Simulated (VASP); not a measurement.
Write the native input for VASP 6.6.1 that does the following.

| Quantity | Value |
| --- | --- |
| Task | single point |
| Functional | r2SCAN |
| Potentials or basis | VASP PAW PBE potentials, release 64 (In_d, Sb) |
| Cutoff | 550 eV |
| k mesh | 3 × 3 × 3 |
| Occupations | fermi-dirac, width 0.01 eV |
| Spin | no spin polarisation |
| Dipole correction | no |
| Further INCAR settings | ALGO = Normal; EDIFF = 1e-06; NBANDS = 22 |

The system is InSb3.

```
CELL_PARAMETERS angstrom
4.24306 0.00000 0.00000
0.00000 4.24306 0.00000
0.00000 0.00000 4.24306
ATOMIC_POSITIONS crystal
In 0.00000 0.00000 0.00000
Sb 0.00000 0.50000 0.50000
Sb 0.50000 0.00000 0.50000
Sb 0.50000 0.50000 0.00000
```

The input as run:

POSCAR

```
InSb3
1.0
    4.2430634262      0.0000000000      0.0000000000
    0.0000000000      4.2430634262      0.0000000000
    0.0000000000      0.0000000000      4.2430634262
In Sb
1 3
Direct
    0.0000000000      0.0000000000      0.0000000000
    0.0000000000      0.5000000000      0.5000000000
    0.5000000000      0.0000000000      0.5000000000
    0.5000000000      0.5000000000      0.0000000000
```

INCAR.step1

```
SYSTEM = InSb3
PREC = Accurate
ENCUT = 550
ISMEAR = -1
SIGMA = 0.01
LREAL = .FALSE.
LASPH = .TRUE.
NELM = 120
NBANDS = 22
GGA = PE
ALGO = Normal
EDIFF = 1E-5
LWAVE = .TRUE.
LCHARG = .FALSE.
GGA_COMPAT = .FALSE.
```

INCAR.step2

```
SYSTEM = InSb3
PREC = Accurate
ENCUT = 550
EDIFF = 1E-6
ISMEAR = -1
SIGMA = 0.01
LREAL = .FALSE.
LASPH = .TRUE.
NELM = 120
ALGO = Normal
ISIF = 2
LWAVE = .FALSE.
LCHARG = .FALSE.
METAGGA = R2SCAN
LMIXTAU = .TRUE.
NBANDS = 22
ISTART = 1
GGA_COMPAT = .FALSE.
```

KPOINTS

```
Automatic mesh
0
G
  3 3 3
  0 0 0
```

Potentials or basis: VASP PAW PBE potentials, release 64 (In_d, Sb).

Command:

```sh
$ cat potpaw_PBE.64/In_d/POTCAR potpaw_PBE.64/Sb/POTCAR > POTCAR
$ cp INCAR.step1 INCAR
$ mpirun -np 1 vasp_std > vasp.out
$ cp INCAR.step2 INCAR
$ mpirun -np 1 vasp_std > vasp.out
```

Results of the run:

* Pressure: 45.5 GPa
* Band gap on the k mesh: zero (bands 14 and 15 overlap by 3.02 eV)

Caveat: the k points lie up to 0.49 Å⁻¹ apart, too coarse for converged energies and pressures of a metal; the PAW data sets were made with another functional, which shifts forces and pressure a little; spin-orbit coupling is left out, which moves the levels of the heavy elements.

It took 40 s on 1 thread of Intel Xeon 8481C, with other jobs on the host, peak memory 0.19 GiB.
